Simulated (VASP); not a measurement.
# Ho3N (C2/m) in VASP: relaxation of cell and atoms with PBE

Aim: the relaxation of cell and atoms of Ho3N with PBE.

Program: VASP 6.6.1. These are calculated values, not measurements. Logs are shortened: lines on timing, memory, paths and dates and some standing lists are left out, and cuts for length are marked.

## Step 1: The cell of the first run

The structure is monoclinic, space group C2/m (No. 12). Conventional cell: a = 4.412 Å, b = 6.527 Å, c = 6.115 Å, α = 90.00°, β = 107.76°, γ = 90.00°. Ho (site symmetry m) has 1 N at 1.94 Å within 2.6 Å. Within 2.9 Å of Ho (site symmetry 2/m) lie 2 N at 2.21 Å and 2 Ho at 2.76 Å. Within 2.6 Å of N (site symmetry 2/m) lie 4 Ho at 1.94 to 2.21 Å.

The cell was generated, and may not be a known phase.

## Step 2: Relaxation of cell and atoms, PBE

File INCAR:

```
PREC = Accurate ; ENCUT = 600
EDIFF = 1E-7 ; ISMEAR = 0
SIGMA = 0.2 ; LREAL = F
LASPH = T ; NELM = 200
ALGO = Normal ; ISIF = 3
LWAVE = F ; LCHARG = F
GGA = PE ; IBRION = 2
NSW = 36 ; EDIFFG = -0.08
GGA_COMPAT = F ; NELMIN = 4
LMAXMIX = 6
```

File KPOINTS:

```
Automatic mesh
0
Gamma
  6 6 4
```

File POSCAR:

```
Ho3N
1.0
    2.2058298600     -3.2636567300      0.0000000000
    2.2058298600      3.2636567300      0.0000000000
   -1.8651609300      0.0000000000      5.8233585300
Ho N
3 1
Direct
    0.6899750800      0.6899750800      0.8301959800
    0.3100249200      0.3100249200      0.1698040200
    0.0000000000      0.0000000000      0.5000000000
    0.5000000000      0.5000000000      0.5000000000
```

Potentials or basis: VASP PAW PBE potentials, release 64 (Ho_3, N), 4f in core.

Command:

```bash
$ cat potpaw_PBE.64/Ho_3/POTCAR potpaw_PBE.64/N/POTCAR > POTCAR
$ mpirun -np 1 vasp_std > vasp.out
```

OUTCAR:

```text
PREC = Accurate
   ENCUT = 600
   EDIFF = 1E-7
   ISMEAR = 0
   LREAL = F
   LASPH = T
   NELM = 200
   ISIF = 3
   GGA = PE
   IBRION = 2
   NSW = 36
   EDIFFG = -0.08
   NELMIN = 4

 ion  position               nearest neighbor table
   1  0.690  0.690  0.830-   4 1.94   3 2.76   2 2.89   2 3.04   3 3.10   3 3.79   3 3.79
   2  0.310  0.310  0.170-   4 1.94   3 2.76   1 2.89   1 3.04   3 3.10   3 3.79   3 3.79
   3  0.000  0.000  0.500-   4 2.21   4 2.21   2 2.76   1 2.76   1 3.10   2 3.10   1 3.79   1 3.79
                             2 3.79   2 3.79
   4  0.500  0.500  0.500-   1 1.94   2 1.94   3 2.21   3 2.21

  LATTYP: Found a base centered monoclinic cell.
 ALAT       =     4.4116597200
 B/A-ratio  =     1.4795595931
 C/A-ratio  =     1.3860459916
 COS(beta)  =    -0.3050258607

  Lattice vectors:

 A1 = (   2.2058298600,  -3.2636567300,   0.0000000000)
 A2 = (   2.2058298600,   3.2636567300,   0.0000000000)
 A3 = (  -1.8651609300,   0.0000000000,   5.8233585300)

Analysis of symmetry for initial positions (statically):
=====================================================================
 Subroutine PRICEL returns:
 Original cell was already a primitive cell.

 Routine SETGRP: Setting up the symmetry group for a
 base centered monoclinic supercell.

 Subroutine GETGRP returns: Found  4 space group operations
 (whereof  4 operations were pure point group operations)
 out of a pool of  4 trial point group operations.

The static configuration has the point symmetry C_2h.

Analysis of symmetry for dynamics (positions and initial velocities):
=====================================================================
 Subroutine PRICEL returns:
 Original cell was already a primitive cell.

 Routine SETGRP: Setting up the symmetry group for a
 base centered monoclinic supercell.

 Subroutine GETGRP returns: Found  4 space group operations
 (whereof  4 operations were pure point group operations)
 out of a pool of  4 trial point group operations.

The dynamic configuration has the point symmetry C_2h.

 Subroutine INISYM returns: Found  4 space group operations
 (whereof  4 operations are pure point group operations),
 and found     1 'primitive' translations

----------------------------------------------------------------------------------------

                                     Primitive cell

  volume of cell :      83.8455

  direct lattice vectors                    reciprocal lattice vectors
     2.205829860 -3.263656730  0.000000000     0.226672061 -0.153202387  0.072600694
     2.205829860  3.263656730  0.000000000     0.226672061  0.153202387  0.072600694
    -1.865160930  0.000000000  5.823358530     0.000000000  0.000000000  0.171722211

  length of vectors
     3.939180197  3.939180197  6.114763271     0.283058395  0.283058395  0.171722211

  position of ions in fractional coordinates (direct lattice)
     0.689975080  0.689975080  0.830195980
     0.310024920  0.310024920  0.169804020
     1.000000000  1.000000000  0.500000000
     0.500000000  0.500000000  0.500000000

  ion indices of the primitive-cell ions
   primitive index   ion index
                 1           1
                 2           2
                 3           3
                 4           4

----------------------------------------------------------------------------------------

 KPOINTS: Automatic mesh

Automatic generation of k-mesh.
 Grid dimensions read from file:
 generate k-points for:    6    6    4

 Generating k-lattice:

  Cartesian coordinates                     Fractional coordinates (reciprocal lattice)
     0.037778677 -0.025533731  0.012100116     0.166666667  0.000000000 -0.000000000
     0.037778677  0.025533731  0.012100116     0.000000000  0.166666667 -0.000000000
     0.000000000  0.000000000  0.042930553     0.000000000  0.000000000  0.250000000

  Length of vectors
     0.047176399  0.047176399  0.042930553

  Shift w.r.t. Gamma in fractional coordinates (k-lattice)
     0.000000000  0.000000000  0.000000000

 Subroutine IBZKPT returns following result:
 ===========================================

 Found     47 irreducible k-points:

 Following reciprocal coordinates:
            Coordinates               Weight
  0.000000  0.000000  0.000000      1.000000
  0.166667  0.000000  0.000000      4.000000
  0.333333 -0.000000  0.000000      4.000000
  0.500000  0.000000  0.000000      2.000000
  0.166667  0.166667  0.000000      2.000000
  0.333333  0.166667  0.000000      4.000000
[... 16 lines left out ...]
 -0.333333  0.166667  0.250000      4.000000
 -0.166667  0.166667  0.250000      4.000000
 [... further k-points ...]
   k-points           NKPTS =     47   k-points in BZ     NKDIM =     47   number of bands    NBANDS=     20
   number of dos      NEDOS =    301   number of ions     NIONS =      4
   total plane-waves  NPLWV =  51200
   dimension x,y,z NGX =    32 NGY =   32 NGZ =   50
   dimension x,y,z NGXF=    64 NGYF=   64 NGZF=  100
   ions per type =               3   1
   NGX,Y,Z   is equivalent  to a cutoff of  13.51, 13.51, 13.59 a.u.
   NGXF,Y,Z  is equivalent  to a cutoff of  27.01, 27.01, 27.19 a.u.
 SYSTEM =  unknown system
   PREC   = accura    normal or accurate (medium, high low for compatibility)
   ISTART =      0    job   : 0-new  1-cont  2-samecut
   ICHARG =      2    charge: 1-file 2-atom 10-const
   ISPIN  =      1    spin polarized calculation?
   LNONCOLLINEAR =      F non collinear calculations
   LSORBIT =      F    spin-orbit coupling
   LASPH  =      T    aspherical Exc in radial PAW
   ENCUT  =  600.0 eV  44.10 Ry    6.64 a.u.   7.87  7.87 12.21*2*pi/ulx,y,z
   NELM   =    200;   NELMIN=  4; NELMDL= -5     # of ELM steps
   EDIFF  = 0.1E-06   stopping-criterion for ELM
   LREAL  =      F    real-space projection
   EDIFFG = -.8E-01   stopping-criterion for IOM
   NSW    =     36    number of steps for IOM
   IBRION =      2    ionic relax: 0-MD 1-quasi-New 2-CG
   NFREE  =      1    steps in history (QN), initial steepest desc. (CG)
   ISIF   =      3    stress and relaxation
   ISYM   =      2    0-nonsym 1-usesym 2-fastsym
   POTIM  = 0.5000    time-step for ionic-motion
   TEBEG  =    0.0;   TEEND  =   0.0 temperature during run
   PSTRESS=    0.0 pullay stress
   NELECT =      32.0000    total number of electrons
   NUPDOWN=      -1.0000    fix difference up-down
   EMIN   =  10.00;   EMAX   =-10.00  energy-range for DOS
   EFERMI =   0.00;   METHOD = LEGACY
   ISMEAR =     0;   SIGMA  =   0.20  broadening in eV -4-tet -1-fermi 0-gaus
   EFERMI_NEDOS =   21; number of points for ismear=-14 and -15
   IALGO  =     38    algorithm
   IMIX   =      4    mixing-type and parameters
     AMIX     =   0.40;   BMIX     =  1.00
     AMIX_MAG =   1.60;   BMIX_MAG =  1.00
  volume/ion in A,a.u.               =      20.96       141.45
  Fermi-wavevector in a.u.,A,eV,Ry     =   1.187494  2.244039 19.186152  1.410142
  Thomas-Fermi vector in A             =   2.323644
   LORBIT       =      0    0 simple, 1 ext, 2 COOP (PROOUT), +10 PAW based schemes
   GGA     = PE    functional components
   LHFCALC =     F    Hartree Fock is set to
   AEXX    =    0.0000 exact exchange contribution
   IVDW    =     0    specifies the selected vdW correction
   LEPSILON=     F    determine dielectric tensor
   LRPA    =     F    only Hartree local field effects (RPA)
 conjugate gradient relaxation of ions
 non-spin polarized calculation
 Gauss-broadening in eV      SIGMA  =   0.20
  energy-cutoff  :      600.00
  volume of cell :       83.85
 maximum number of plane-waves:      2824
   NGX = 15   NGY = 15   NGZ = 25

--------------------------------------- Ionic step        1  -------------------------------------------

 number of electron      32.0000000 magnetization

 Free energy of the ion-electron system (eV)
  ---------------------------------------------------
  ext. energy  EPLUGINS =         0.00000000
  ---------------------------------------------------
  free energy    TOTEN  =       -21.13414594 eV

  energy without entropy =      -21.06926379  energy(sigma->0) =      -21.10170486

------------------------ aborting loop because EDIFF is reached ----------------------------------------

  FORCE on cell =-STRESS in cart. coord.  units (eV):
  Direction    XX          YY          ZZ          XY          YZ          ZX
  --------------------------------------------------------------------------------------
  -------------------------------------------------------------------------------------
  Total       17.6563944     -3.7099152     29.0793827      0.0000000      0.0000000     -0.7553048
  in kB      337.3903012    -70.8915640    555.6684709      0.0000000      0.0000000    -14.4328748
  external PRESSURE =     274.0557360 kB  Pullay stress =       0.0000000 kB
[... 95 lines left out ...]
  FREE ENERGIE OF THE ION-ELECTRON SYSTEM (eV)
  ---------------------------------------------------
  free  energy   TOTEN  =       -23.6258981684 eV

  energy  without entropy=      -23.5465813358  energy(sigma->0) =      -23.58623975

 E-fermi :   3.0846     XC(G=0):  -9.9384

 val. band max:        3.0845019447   @ k =  -0.1667   0.1667   0.2500
 cond. band min:       3.1435216365   @ k =  -0.3333   0.5000   0.2500
 fundamental gap:      0.0590196919
 Fermi energy:         3.0846003892

 k-point     1 :       0.0000    0.0000    0.0000
  band No.  band energies     occupation
      1     -21.3171      2.00000
      2     -21.2511      2.00000
      3     -21.1734      2.00000
      4     -21.0642      2.00000
      5     -21.0461      2.00000
      6     -20.6400      2.00000
[... 12 lines left out ...]
     19       3.6263      0.00013
[... 513 lines left out ...]
      4     -21.0324      2.00000
      5     -20.9507      2.00000
      6     -20.6977      2.00000
[... 12 lines left out ...]
     19       4.2893      0.00000
     20       4.5563      0.00000

 [... further k-points ...]

[... ionic steps 4 to 12 ...]

--------------------------------------- Ionic step       13  -------------------------------------------

 number of electron      32.0000002 magnetization

------------------------ aborting loop because EDIFF is reached ----------------------------------------

  FORCE on cell =-STRESS in cart. coord.  units (eV):
  Direction    XX          YY          ZZ          XY          YZ          ZX
  --------------------------------------------------------------------------------------
  -------------------------------------------------------------------------------------
  Total       -0.8798218     -0.2881661     -0.7286805      0.0000000      0.0000000     -0.0787637
  in kB      -15.6088565     -5.1123353    -12.9274697      0.0000000      0.0000000     -1.3973409
  external PRESSURE =     -11.2162205 kB  Pullay stress =       0.0000000 kB
[... 61 lines left out ...]
  energy  without entropy=      -24.8837572944  energy(sigma->0) =      -24.91512396

--------------------------------------- Ionic step       15  -------------------------------------------

 number of electron      32.0000002 magnetization

 Free energy of the ion-electron system (eV)
  ---------------------------------------------------
  ext. energy  EPLUGINS =         0.00000000
  ---------------------------------------------------
  free energy    TOTEN  =       -24.95269509 eV

  energy without entropy =      -24.88926309  energy(sigma->0) =      -24.92097909

 E-fermi :   3.8356     XC(G=0): -10.4974

 val. band max:        3.7953186261   @ k =   0.3333   0.1667   0.0000
 cond. band min:       3.8517186818   @ k =  -0.3333   0.1667   0.2500
 fundamental gap:      0.0564000557
 Fermi energy:         3.8356487721

 k-point     1 :       0.0000    0.0000    0.0000
  band No.  band energies     occupation
      1     -20.1866      2.00000
      2     -20.0991      2.00000
      3     -19.8325      2.00000
      4     -19.8292      2.00000
      5     -19.7775      2.00000
      6     -19.7724      2.00000
[... 12 lines left out ...]
     19       5.6256      0.00000
[... 513 lines left out ...]
      4     -19.8431      2.00000
      5     -19.8079      2.00000
      6     -19.7907      2.00000
[... 12 lines left out ...]
     19       5.3286      0.00000
     20       5.9872      0.00000

 [... further k-points ...]

------------------------ aborting loop because EDIFF is reached ----------------------------------------

  FORCE on cell =-STRESS in cart. coord.  units (eV):
  Direction    XX          YY          ZZ          XY          YZ          ZX
  --------------------------------------------------------------------------------------
  -------------------------------------------------------------------------------------
  Total       -0.1360052      0.0771207     -0.0392178      0.0000000      0.0000000     -0.1056021
  in kB       -2.4438855      1.3857866     -0.7047068      0.0000000      0.0000000     -1.8975696
  external PRESSURE =      -0.5876019 kB  Pullay stress =       0.0000000 kB
[... 19 lines left out ...]
  FREE ENERGIE OF THE ION-ELECTRON SYSTEM (eV)
  ---------------------------------------------------
  free  energy   TOTEN  =       -24.9526950859 eV

  energy  without entropy=      -24.8892630925  energy(sigma->0) =      -24.92097909

 reached required accuracy - stopping structural energy minimisation
```

It took 12 min on 1 thread of Intel Xeon Platinum 8488C (Sapphire Rapids), shared host; peak memory 0.28 GiB.

What came out:

* Free energy: -24.9527 eV
* Relaxed volume: 22.29 Å³/atom
* Relaxed cell: a = 3.551 Å, b = 3.551 Å, c = 7.496 Å, α = 103.58°, β = 103.58°, γ = 89.78°
* Space group after relaxing (to 0.1 Å): I4/mmm (No. 139)
* Energy gained by relaxing: 954.6 meV/atom
* Ionic steps: 15
* Pressure after relaxing: -0.1 GPa
* Largest force after relaxing: 0.064 eV/Å
* Band gap on the k mesh: zero (bands 16 and 17 overlap by 1.03 eV)

Forces on the atoms (eV/Å):
```
Ho   0.044  0.000 -0.046
Ho  -0.044  0.000  0.046
Ho   0.000  0.000  0.000
N    0.000  0.000  0.000
```

Step by step:
```
step  energy change (eV)  largest force (eV/Å)  pressure (GPa)  volume (Å³)
   1              0.0000                5.1402           27.41        83.85
   2             -0.3530                1.7300          -13.65       131.22
   3             -2.4918                1.8483           -4.63       102.81
   4             -2.5121                1.7616           -3.70       101.59
   5             -2.5194                1.6581           -2.65       100.33
   6             -3.1855                1.1121           -3.11        97.22
   7             -3.5720                0.5232           -2.34        93.46
   8             -3.2257                0.7332            7.79        84.03
   9             -3.6623                0.2698           -1.34        91.47
  10             -3.6794                0.1813           -0.63        90.47
  11             -3.7970                0.1180            0.89        88.28
  12             -3.7984                0.1161            1.19        87.94
  13             -3.8106                0.1656           -1.12        90.31
  14             -3.8123                0.1394           -0.55        89.67
  15             -3.8185                0.0636           -0.06        89.16
```

Final structure:
```
Ho N
1.0
     2.51451   -2.50584   -0.06603
     2.51451    2.50584   -0.06603
    -2.29765    0.00000    7.13569
Ho N
3 1
Direct
  0.66296 0.66296 0.82933
  0.33704 0.33704 0.17067
  0.00000 0.00000 0.50000
  0.50000 0.50000 0.50000
```

Levels at points of the mesh, in eV from the Fermi level:
```csv
k point,band 13,band 14,band 15,band 16,band 17,band 18,band 19,band 20
"(0.00, 0.00, 0.00)",-2.13,-1.95,-1.94,-0.72,-0.50,1.42,1.79,1.83
"(0.50, 0.00, 0.00)",-3.55,-1.51,-1.06,-0.16,0.76,1.09,1.28,1.74
"(0.50, 0.50, 0.00)",-2.92,-1.83,-1.03,-0.82,-0.46,0.50,1.17,3.81
"(0.00, 0.00, 0.50)",-2.25,-2.00,-1.99,-1.23,1.04,1.08,2.33,2.35
"(0.50, 0.00, 0.50)",-3.55,-1.51,-1.04,-0.15,0.75,1.12,1.24,1.74
"(0.50, 0.50, 0.50)",-2.90,-1.83,-1.02,-0.82,-0.48,0.48,1.20,3.76
```

Caveat: a cell axis changed by over 15 % at a fixed basis, so the end point is rough; spin-orbit coupling is left out, which moves the levels of the heavy elements; the 4f electrons are frozen in the core, so they carry no moment and show no levels; the run has no spin polarisation; the relaxation stopped at a loose force limit of 0.08 eV/Å, so its end isn't a converged minimum.

The gap in the log of VASP goes by the Fermi energy; the results here count the filled bands.